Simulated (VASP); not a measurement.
# Na (Im-3m) in VASP: single point with PBEsol

Aim: the single point of Na with PBEsol.

Program: VASP 6.6.1. These are calculated values, not measurements. Logs are shortened: lines on timing, memory, paths and dates and some standing lists are left out, and cuts for length are marked.

### Step 1. The cell of the first run

Symmetry: Im-3m, No. 229, cubic system. The conventional cell has a = 3.121 Å, b = 3.121 Å, c = 3.121 Å, α = 90.00°, β = 90.00°, γ = 90.00°. Within 3.6 Å of Na (site symmetry m-3m) lie 14 Na at 2.70 to 3.12 Å.

### Step 2. Single point, PBEsol

INCAR reads:

```
SYSTEM = Na
ALGO     = Normal         ! electronic algorithm
EDIFF    = 1E-6           ! SCF threshold, eV
ENCUT    = 500            ! plane-wave cutoff, eV
GGA      = PS             ! functional
GGA_COMPAT= .False.      
ISIF     = 2              ! what is computed and relaxed
ISMEAR   = -1             ! smearing method
LASPH    = .True.         ! aspherical terms in the spheres
LCHARG   = .False.        ! write CHGCAR
LREAL    = .False.        ! projectors in reciprocal space
LWAVE    = .False.        ! write WAVECAR
NBANDS   = 10             ! bands
NELM     = 120            ! most SCF steps
PREC     = Accurate       ! precision mode
SIGMA    = 0.05           ! smearing width, eV
```

KPOINTS reads:

```
k-points
0
Gamma
  17 17 17
  0 0 0
```

POSCAR reads:

```
Na
1.0
   -1.5607078608      1.5607078608      1.5607078608
    1.5607078608     -1.5607078608      1.5607078608
    1.5607078608      1.5607078608     -1.5607078608
Na
1
Direct
    0.0000000000      0.0000000000      0.0000000000
```

Potentials or basis: VASP PAW PBE potentials, release 64 (Na_pv).

Command:

```sh
$ cat potpaw_PBE.64/Na_pv/POTCAR > POTCAR
$ mpirun -np 1 vasp_std > vasp.out
```

OUTCAR:

```text
SYSTEM = Na
   EDIFF = 1E-6
   ENCUT = 500
   GGA = PS
   ISIF = 2
   ISMEAR = -1
   LASPH = .True.
   LREAL = .False.
   NELM = 120
   PREC = Accurate

 ion  position               nearest neighbor table
   1  0.000  0.000  0.000-

  LATTYP: Found a body centered cubic cell.
 ALAT       =     3.1214157216

  Lattice vectors:

 A1 = (  -1.5607078608,   1.5607078608,   1.5607078608)
 A2 = (   1.5607078608,  -1.5607078608,   1.5607078608)
 A3 = (   1.5607078608,   1.5607078608,  -1.5607078608)

Analysis of symmetry for initial positions (statically):
=====================================================================
 Subroutine PRICEL returns:
 Original cell was already a primitive cell.

 Routine SETGRP: Setting up the symmetry group for a
 body centered cubic supercell.

 Subroutine GETGRP returns: Found 48 space group operations
 (whereof 48 operations were pure point group operations)
 out of a pool of 48 trial point group operations.

The static configuration has the point symmetry O_h .

Analysis of symmetry for dynamics (positions and initial velocities):
=====================================================================
 Subroutine PRICEL returns:
 Original cell was already a primitive cell.

 Routine SETGRP: Setting up the symmetry group for a
 body centered cubic supercell.

 Subroutine GETGRP returns: Found 48 space group operations
 (whereof 48 operations were pure point group operations)
 out of a pool of 48 trial point group operations.

The dynamic configuration has the point symmetry O_h .

 Subroutine INISYM returns: Found 48 space group operations
 (whereof 48 operations are pure point group operations),
 and found     1 'primitive' translations

----------------------------------------------------------------------------------------

                                     Primitive cell

  volume of cell :      15.2063

  direct lattice vectors                    reciprocal lattice vectors
    -1.560707861  1.560707861  1.560707861     0.000000000  0.320367452  0.320367452
     1.560707861 -1.560707861  1.560707861     0.320367452  0.000000000  0.320367452
     1.560707861  1.560707861 -1.560707861     0.320367452  0.320367452  0.000000000

  length of vectors
     2.703225311  2.703225311  2.703225311     0.453067995  0.453067995  0.453067995

  position of ions in fractional coordinates (direct lattice)
     0.000000000  0.000000000  0.000000000

  ion indices of the primitive-cell ions
   primitive index   ion index
                 1           1

----------------------------------------------------------------------------------------

 KPOINTS: k-points

Automatic generation of k-mesh.
 Grid dimensions read from file:
 generate k-points for:   17   17   17

 Generating k-lattice:

  Cartesian coordinates                     Fractional coordinates (reciprocal lattice)
     0.000000000  0.018845144  0.018845144     0.058823529  0.000000000  0.000000000
     0.018845144  0.000000000  0.018845144     0.000000000  0.058823529  0.000000000
     0.018845144  0.018845144  0.000000000     0.000000000  0.000000000  0.058823529

  Length of vectors
     0.026651059  0.026651059  0.026651059

  Shift w.r.t. Gamma in fractional coordinates (k-lattice)
     0.000000000  0.000000000  0.000000000

 Subroutine IBZKPT returns following result:
 ===========================================

 Found    165 irreducible k-points:

 Following reciprocal coordinates:
            Coordinates               Weight
  0.000000  0.000000  0.000000      1.000000
  0.058824  0.000000  0.000000     12.000000
  0.117647  0.000000  0.000000     12.000000
  0.176471  0.000000  0.000000     12.000000
  0.235294  0.000000  0.000000     12.000000
  0.294118  0.000000  0.000000     12.000000
[... 16 lines left out ...]
  0.411765  0.117647  0.000000     48.000000
  0.176471  0.176471  0.000000     24.000000
 [... further k-points ...]
   k-points           NKPTS =    165   k-points in BZ     NKDIM =    165   number of bands    NBANDS=     10
   number of dos      NEDOS =    301   number of ions     NIONS =      1
   total plane-waves  NPLWV =   8000
   dimension x,y,z NGX =    20 NGY =   20 NGZ =   20
   dimension x,y,z NGXF=    40 NGYF=   40 NGZF=   40
   ions per type =               1
   NGX,Y,Z   is equivalent  to a cutoff of  12.30, 12.30, 12.30 a.u.
   NGXF,Y,Z  is equivalent  to a cutoff of  24.60, 24.60, 24.60 a.u.
 SYSTEM =  Na
   PREC   = accura    normal or accurate (medium, high low for compatibility)
   ISTART =      0    job   : 0-new  1-cont  2-samecut
   ICHARG =      2    charge: 1-file 2-atom 10-const
   ISPIN  =      1    spin polarized calculation?
   LNONCOLLINEAR =      F non collinear calculations
   LSORBIT =      F    spin-orbit coupling
   LASPH  =      T    aspherical Exc in radial PAW
   ENCUT  =  500.0 eV  36.75 Ry    6.06 a.u.   4.93  4.93  4.93*2*pi/ulx,y,z
   NELM   =    120;   NELMIN=  2; NELMDL= -5     # of ELM steps
   EDIFF  = 0.1E-05   stopping-criterion for ELM
   LREAL  =      F    real-space projection
   EDIFFG = 0.1E-04   stopping-criterion for IOM
   NSW    =      0    number of steps for IOM
   IBRION =     -1    ionic relax: 0-MD 1-quasi-New 2-CG
   NFREE  =      0    steps in history (QN), initial steepest desc. (CG)
   ISIF   =      2    stress and relaxation
   ISYM   =      2    0-nonsym 1-usesym 2-fastsym
   POTIM  = 0.5000    time-step for ionic-motion
   TEBEG  =    0.0;   TEEND  =   0.0 temperature during run
   PSTRESS=    0.0 pullay stress
   NELECT =       7.0000    total number of electrons
   NUPDOWN=      -1.0000    fix difference up-down
   EMIN   =  10.00;   EMAX   =-10.00  energy-range for DOS
   EFERMI =   0.00;   METHOD = LEGACY
   ISMEAR =    -1;   SIGMA  =   0.05  broadening in eV -4-tet -1-fermi 0-gaus
   EFERMI_NEDOS =   21; number of points for ismear=-14 and -15
   IALGO  =     38    algorithm
   IMIX   =      4    mixing-type and parameters
     AMIX     =   0.40;   BMIX     =  1.00
     AMIX_MAG =   1.60;   BMIX_MAG =  1.00
  volume/ion in A,a.u.               =      15.21       102.62
  Fermi-wavevector in a.u.,A,eV,Ry     =   1.264055  2.388717 21.739858  1.597834
  Thomas-Fermi vector in A             =   2.397380
   LORBIT       =      0    0 simple, 1 ext, 2 COOP (PROOUT), +10 PAW based schemes
   GGA     = PS    functional components
   LHFCALC =     F    Hartree Fock is set to
   AEXX    =    0.0000 exact exchange contribution
   IVDW    =     0    specifies the selected vdW correction
   LEPSILON=     F    determine dielectric tensor
   LRPA    =     F    only Hartree local field effects (RPA)
 non-spin polarized calculation
  energy-cutoff  :      500.00
  volume of cell :       15.21
 maximum number of plane-waves:       401
   NGX =  9   NGY =  9   NGZ =  9

 number of electron       6.9999984 magnetization

 Free energy of the ion-electron system (eV)
  ---------------------------------------------------
  ext. energy  EPLUGINS =         0.00000000
  ---------------------------------------------------
  free energy    TOTEN  =        -0.26417570 eV

  energy without entropy =       -0.26173377  energy(sigma->0) =       -0.26295474

 E-fermi :   4.6973     XC(G=0):  -9.4690

 val. band max:        4.6547203759   @ k =   0.2353   0.1765   0.1176
 cond. band min:       4.8371620274   @ k =   0.2353   0.2353   0.0588
 fundamental gap:      0.1824416515
 Fermi energy:         4.6972923451

 k-point     1 :       0.0000    0.0000    0.0000
  band No.  band energies     occupation
      1     -20.3236      2.00000
      2     -20.3236      2.00000
      3     -20.3236      2.00000
      4      -1.1151      2.00000
      5      23.2559      0.00000
      6      23.2559      0.00000
      7      23.2559      0.00000
      8      25.0894      0.00000
      9      25.0894      0.00000
     10      26.2179      0.00000

 k-point     2 :       0.0588    0.0000    0.0000
  band No.  band energies     occupation
      1     -20.3447      2.00000
      2     -20.3291      2.00000
      3     -20.3239      2.00000
      4      -0.9953      2.00000
      5      21.9999      0.00000
      6      22.5015      0.00000
      7      23.2051      0.00000
      8      24.2877      0.00000
      9      24.3141      0.00000
     10      27.1530      0.00000

 k-point     3 :       0.1176    0.0000    0.0000
  band No.  band energies     occupation
      1     -20.4047      2.00000
      2     -20.3447      2.00000
      3     -20.3247      2.00000
      4      -0.6404      2.00000
      5      19.5483      0.00000
      6      21.2437      0.00000
      7      23.0700      0.00000
      8      23.3112      0.00000
      9      24.2849      0.00000
     10      28.4534      0.00000

 k-point     4 :       0.1765    0.0000    0.0000
  band No.  band energies     occupation
      1     -20.4937      2.00000
      2     -20.3683      2.00000
      3     -20.3260      2.00000
      4      -0.0626      2.00000
      5      17.1079      0.00000
      6      20.0543      0.00000
      7      22.4436      0.00000
      8      22.8903      0.00000
      9      24.4108      0.00000
     10      29.6315      0.00000
[... 222 lines left out ...]
 k-point    22 :       0.3529    0.1176    0.0000
  band No.  band energies     occupation
      1     -20.8433      2.00000
      2     -20.4955      2.00000
      3     -20.3558      2.00000
      4       4.3756      1.99679
      5       9.1030      0.00000
      6      15.1127      0.00000
      7      20.9899      0.00000
      8      22.0606      0.00000
      9      26.4206      0.00000
     10      29.2192      0.00000

 k-point    23 :       0.4118    0.1176    0.0000
  band No.  band energies     occupation
      1     -20.8726      2.00000
      2     -20.5093      2.00000
      3     -20.3568      2.00000
      4       5.6977      0.00000
      5       7.5271      0.00000
      6      14.9210      0.00000
      7      20.8355      0.00000
      8      21.9605      0.00000
      9      26.4201      0.00000
     10      29.4291      0.00000

 k-point    24 :       0.1765    0.1765    0.0000
  band No.  band energies     occupation
      1     -20.6956      2.00000
      2     -20.4341      2.00000
      3     -20.3598      2.00000
      4       1.8984      2.00000
      5      13.4203      0.00000
      6      15.3913      0.00000
      7      21.5270      0.00000
      8      23.0438      0.00000
      9      26.2973      0.00000
     10      29.8977      0.00000

 [... further k-points ...]
[... 5 lines left out ...]
  --------------------------------------------------------------------------------------
  -------------------------------------------------------------------------------------
  Total        3.3100977      3.3100977      3.3100977      0.0000000      0.0000000      0.0000000
  in kB      348.7599091    348.7599091    348.7599091      0.0000000      0.0000000      0.0000000
  external PRESSURE =     348.7599091 kB  Pullay stress =       0.0000000 kB

 VOLUME and BASIS-vectors are now :
 -----------------------------------------------------------------------------
  energy-cutoff  :      500.00
  volume of cell :       15.21
      direct lattice vectors                 reciprocal lattice vectors
    -1.560707861  1.560707861  1.560707861     0.000000000  0.320367452  0.320367452
     1.560707861 -1.560707861  1.560707861     0.320367452  0.000000000  0.320367452
     1.560707861  1.560707861 -1.560707861     0.320367452  0.320367452  0.000000000

 POSITION                                       TOTAL-FORCE (eV/Angst)
 -----------------------------------------------------------------------------------
      0.00000      0.00000      0.00000        -0.000000      0.000000     -0.000000
 -----------------------------------------------------------------------------------
    total drift:                                0.000000     -0.000000      0.000000

  FREE ENERGIE OF THE ION-ELECTRON SYSTEM (eV)
  ---------------------------------------------------
  free  energy   TOTEN  =        -0.2641757036 eV

  energy  without entropy=       -0.2617337714  energy(sigma->0) =       -0.26295474
```

It took 9.3 s on 1 thread of Intel Xeon 8481C, shared host; peak memory 0.13 GiB.

What came out:

| Property | Result |
| --- | --- |
| Free energy | -0.2642 eV |
| Pressure | 34.9 GPa |
| Band gap on the k mesh | zero (an odd number of electrons rules out a gap without spin polarisation) |

Caveat: the cell stands under pressure; the PAW data sets were made with another functional, which shifts forces and pressure a little.

The gap in the log of VASP goes by the Fermi energy; the results here count the filled bands.